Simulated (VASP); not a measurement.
Wanted: the native input for a VASP 6.6.1 run.

- Task: single point
- Functional: PBEsol
- Potentials or basis: VASP PAW PBE potentials, release 64 (Y_sv)
- Cutoff: 500 eV
- k mesh: 6 × 6 × 6
- Occupations: gaussian, width 0.1 eV
- Spin: no spin polarisation
- Dipole correction: no
- Further INCAR settings: ALGO = Normal; EDIFF = 1e-06; NBANDS = 12

The structure of Y lies in POSCAR:

```
Y
1.0
    2.8166384100      1.6261869442      1.1402546514
   -2.8166384100      1.6261869442      1.1402546514
    0.0000000000     -3.2523738885      1.1402546514
Y
1
Direct
    0.5000000000      0.5000000000      0.5000000000
```

This isn't the form of Y at room conditions, which is hcp.

These files were run (other wordings do the same):

INCAR

```
SYSTEM = Y
  PREC = Accurate
  ENCUT = 500
  EDIFF = 1E-6
  ISMEAR = 0
  SIGMA = 0.1
  LREAL = .FALSE.
  LASPH = .TRUE.
  NELM = 120
  ALGO = Normal
  ISIF = 2
  LWAVE = .FALSE.
  LCHARG = .FALSE.
  GGA = PS
  NBANDS = 12
  GGA_COMPAT = .FALSE.
```

KPOINTS

```
Automatic mesh
0
G
  6 6 6
  0 0 0
```

Potentials or basis: VASP PAW PBE potentials, release 64 (Y_sv).

Command:

```bash
$ cat potpaw_PBE.64/Y_sv/POTCAR > POTCAR
$ mpirun -np 1 vasp_std > vasp.out
```

Results of the run:

- Pressure: 0.0 GPa
- Band gap on the k mesh: zero (an odd number of electrons rules out a gap without spin polarisation)

Caveat: the k points lie up to 0.37 Å⁻¹ apart, too coarse for converged energies and pressures of a metal; the PAW data sets were made with another functional, which shifts forces and pressure a little.

Run time: 21 s on 1 thread of Intel(R) Xeon(R) Processor (Emerald Rapids) (shared host), peak memory 0.17 GiB.
